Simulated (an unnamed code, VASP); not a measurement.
# SnSe in VASP and in the unnamed code

Contents of POSCAR:

```
SnSe
1.0
    0.0000000000      2.9848894912      2.9848894912
    2.9848894912      0.0000000000      2.9848894912
    2.9848894912      2.9848894912      0.0000000000
Sn Se
1 1
Direct
    0.0000000000      0.0000000000      0.0000000000
    0.5000000000      0.5000000000      0.5000000000
```

Contents of INCAR.step1:

```
SYSTEM = SnSe
ALGO = Normal
EDIFF = 1E-5
ENCUT = 520
GGA = PE
ISIF = 2
ISMEAR = 0
LASPH = .True.
LCHARG = .False.
LREAL = .False.
LWAVE = .True.
NBANDS = 17
NELM = 60
PREC = Accurate
SIGMA = 0.01
```

The input INCAR.step2:

```
SYSTEM = SnSe
AEXX = 0.5
ALGO = Normal
EDIFF = 1E-6
ENCUT = 520
GGA = PE
HFSCREEN = 0.1
ISIF = 2
ISMEAR = 0
ISTART = 1
LASPH = .True.
LCHARG = .False.
LHFCALC = .True.
LREAL = .False.
LWAVE = .False.
NBANDS = 17
NELM = 60
PREC = Accurate
PRECFOCK = Normal
SIGMA = 0.01
```

KPOINTS

```
k-points
0
Gamma
  4 4 4
  0 0 0
```

Input for the unnamed code:

```yaml
crystal:
  lattice:
    - [0.0, 2.9848894912, 2.9848894912]
    - [2.9848894912, 0.0, 2.9848894912]
    - [2.9848894912, 2.9848894912, 0.0]
  atoms:
    - { symbol: Sn, position: [0.0, 0.0, 0.0] }
    - { symbol: Se, position: [0.5, 0.5, 0.5] }
kpoints:
  mp_grid: { grid: [4, 4, 4] }
hamiltonian:
  xc: { exchange: pbe, correlation: pbe, exx: { coeff: 0.5, omega: 0.1 } }
scf:
  occupations: { method: fixed }
  n_extra_bands: 4
output:
  forces: true
  stress: true
  eigenvalues: true
```

Alike in both runs: task single point; functional PBE-based screened hybrid with a share of 0.5 of exact exchange and HFSCREEN = 0.1; k mesh 4 × 4 × 4; no spin polarisation.

|  | VASP | unnamed code |
| --- | --- | --- |
| version | VASP 6.6.1 | unnamed code |
| potentials or method | VASP PAW PBE potentials, release 64 (Sn_d, Se) | plane waves |
| plane-wave cutoff (eV) | 520 | 420 |
| occupations | gaussian, width 0.01 eV | fixed |
| valence electrons in the cell | 20 | 30 |

```csv
,VASP,unnamed code,unnamed code less VASP
gap on the k mesh at the Fermi level (eV),0.83,0.71,-0.124
pressure (GPa),-2.5,-2.0,+0.45
```

VASP's potentials were made for PBE, not for PBE-based screened hybrid. VASP's potentials hold 20 valence electrons a cell and the unnamed code's 30, so a difference there can come from the potentials and not from the codes. The unnamed code's warnings: stress exchange threshold loose, stress scf threshold loose.

The k mesh is coarse, so the values compare programs but aren't converged.

Run times:

|  | VASP | unnamed code |
| --- | --- | --- |
| wall time | not given | 6.5 s |
| run on | 1 core | 4 threads |
| processor | Intel Xeon 6975P-C (Granite Rapids) | not recorded |
| launch command | `mpirun -np 1 vasp_std > vasp.out` | `dft run input.yaml --threads 4 --pin off --max-ram 3686MiB --backend cpu --events-out ev --progress --plain --runs-dir out` |

Each time is that of a single run on a host shared with other jobs, which can slow it. A run may also have computed things that aren't shown. The unnamed code was a development build.
